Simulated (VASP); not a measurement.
Set up this calculation in VASP 6.6.1, as the native input.

```yaml
Task: relaxation of cell and atoms
Functional: PBEsol
Potentials_or_basis: VASP PAW PBE potentials, release 64 (Zr_sv, B)
Cutoff: 500 eV
k_mesh: 12 × 12 × 10
Occupations: gaussian, width 0.05 eV
Spin: no spin polarisation
Dipole_correction: no
Further_INCAR_settings: ALGO = Normal; EDIFF = 1e-07; IBRION = 2; EDIFFG = -0.01; NSW = 80; ISIF = 3
```

The structure of ZrB2 lies in POSCAR:

```
ZrB2
1.0
    3.2154564201      0.0000000000      0.0000000000
   -1.6077282101      2.7846669447      0.0000000000
    0.0000000000      0.0000000000      3.4815742278
Zr B
1 2
Direct
    0.0000000000      0.0000000000      0.0000000000
    0.3333333333      0.6666666667      0.5000000000
    0.6666666667      0.3333333333      0.5000000000
```

These files were run (other wordings do the same):

INCAR

```
PREC = Accurate ; ENCUT = 500
EDIFF = 1E-7 ; ISMEAR = 0
SIGMA = 0.05 ; LREAL = F
LASPH = T ; NELM = 120
ALGO = Normal ; ISIF = 3
LWAVE = F ; LCHARG = F
GGA = PS ; IBRION = 2
NSW = 80 ; EDIFFG = -0.01
GGA_COMPAT = F ; NELMIN = 4
```

KPOINTS

```
regular mesh
0
Gamma
  12 12 10
```

Potentials or basis: VASP PAW PBE potentials, release 64 (Zr_sv, B).

Launch:

```sh
$ cat potpaw_PBE.64/Zr_sv/POTCAR potpaw_PBE.64/B/POTCAR > POTCAR
$ mpirun -np 1 vasp_std > vasp.out
```

Results of the run:

* Relaxed volume: 10.09 Å³/atom
* Relaxed cell: a = 3.156 Å, b = 3.156 Å, c = 3.509 Å, α = 90.00°, β = 90.00°, γ = 120.00°
* Space group after relaxing (to 0.1 Å): P6/mmm (No. 191)
* Energy gained by relaxing: 12.4 meV/atom
* Ionic steps: 5
* Pressure after relaxing: -0.1 GPa
* Band gap on the k mesh: zero (bands 9 and 10 overlap by 1.14 eV)

Caveat: the PAW data sets were made with another functional, which shifts forces and pressure a little.

Wall time 86 s on 1 thread of Intel(R) Xeon(R) Processor (Emerald Rapids), with other jobs on the host, peak memory 0.18 GiB.
